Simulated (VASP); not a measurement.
Runs of VASP 6.6.1 on SrTiO3. The structure is that of space group Pm-3m (No. 221), or close to it. The cells are those of the table. 

```csv
potentials or basis,spin,cell,cutoff (eV),gap on the mesh (eV),pressure (GPa)
"VASP PAW PBE potentials, release 64 (Sr_sv, Ti_sv, O)",off,"a = 3.907, b = 3.907, c = 4.024 Å, 5 atoms",520,2.15,(b)
"VASP PAW PBE potentials, release 64 (Sr_sv, Ti_sv, O)","non-collinear, zero start, SOC","a = 3.907 Å, 5 atoms",520,-,(c)
"VASP PAW PBE potentials, release 64 (Sr_sv, Ti_sv, O_h)",off,"a = 3.907, b = 3.907, c = 3.868 Å, 5 atoms",1480,2.29,2.9
"VASP PAW PBE potentials, release 64 (Sr_sv, Ti_sv, O)",off,"a = 3.907, b = 3.907, c = 3.985 Å, 5 atoms",520,2.19,-2.6
"VASP PAW PBE potentials, release 64 (Sr_sv, Ti_sv, O)",off,"a = 3.907, b = 3.907, c = 3.946 Å, 5 atoms",520,(a),-0.9
```

Alike in all rows: task single point; level r2SCAN; k mesh 6 × 6 × 6; smearing gaussian 0.01 eV.

**Question.** Fill in the values left out.

**Answer.** (a) 2.23; (b) -4.2; (c) 0.9.

Caveats: the PAW data sets were made with another functional, which shifts forces and pressure a little; the stress differs along the axes, from -8 to -2 GPa (at least some runs).

A k mesh can miss the band edges, and rows without SOC leave out spin-orbit coupling on Sr.

Wall times with 5 atoms in the input: r2SCAN single point (4 runs), 8 to 17 min each; r2SCAN single point with spin-orbit coupling, 19 min. They ran on one MPI rank of Intel Xeon Platinum 8259CL (Skylake/Cascade Lake) or Intel Xeon Platinum 8488C (Sapphire Rapids). The times give a sense of scale, and aren't a controlled comparison. The hosts were shared with other jobs, which can slow a run.
